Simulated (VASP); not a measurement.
Write the native input for VASP 6.6.1 that does the following.

- Task: single point
- Functional: PBE
- Potentials or basis: VASP PAW PBE potentials, release 64 (Se)
- Cutoff: 500 eV
- k mesh: 4 × 4 × 4
- Occupations: gaussian, width 0.2 eV
- Spin: no spin polarisation
- Dipole correction: no
- Further INCAR settings: ALGO = Normal; EDIFF = 1e-06; NBANDS = 34

The structure of Se lies in POSCAR:

```
Se
1.0
    5.2690593372      0.0000000000      0.0000000000
    0.0000000000      5.2690593372      0.0000000000
    0.0000000000      0.0000000000      8.6751494440
Se
8
Direct
    0.0000000000      0.0000000000      0.2500000000
    0.0000000000      0.0000000000      0.7500000000
    0.0000000000      0.5000000000      0.2500000000
    0.0000000000      0.5000000000      0.7500000000
    0.5000000000      0.0000000000      0.2500000000
    0.5000000000      0.0000000000      0.7500000000
    0.5000000000      0.5000000000      0.2500000000
    0.5000000000      0.5000000000      0.7500000000
```

These files were run (other wordings do the same):

INCAR

```
SYSTEM = Se
  PREC = Accurate
  ENCUT = 500
  EDIFF = 1E-6
  ISMEAR = 0
  SIGMA = 0.2
  LREAL = .False.
  LASPH = .True.
  NELM = 120
  ALGO = Normal
  ISIF = 2
  LWAVE = .False.
  LCHARG = .False.
  GGA = PE
  NBANDS = 34
  GGA_COMPAT = .False.
```

KPOINTS

```
Automatic mesh
0
Gamma
  4 4 4
  0 0 0
```

Potentials or basis: VASP PAW PBE potentials, release 64 (Se).

Launch:

```sh
$ cat potpaw_PBE.64/Se/POTCAR > POTCAR
$ mpirun -np 1 vasp_std > vasp.out
```

Results of the run:

The pressure is 0.6 GPa and the band gap on the k mesh is zero (bands 24 and 25 overlap by 2.49 eV).

Caveat: this functional lacks dispersion, which binds layers or chains, so the pressure and a relaxed spacing across them are unreliable.

Run time: 110 s on 1 thread of Intel(R) Xeon(R) Processor (Emerald Rapids), with other jobs on the host, peak memory 0.34 GiB.
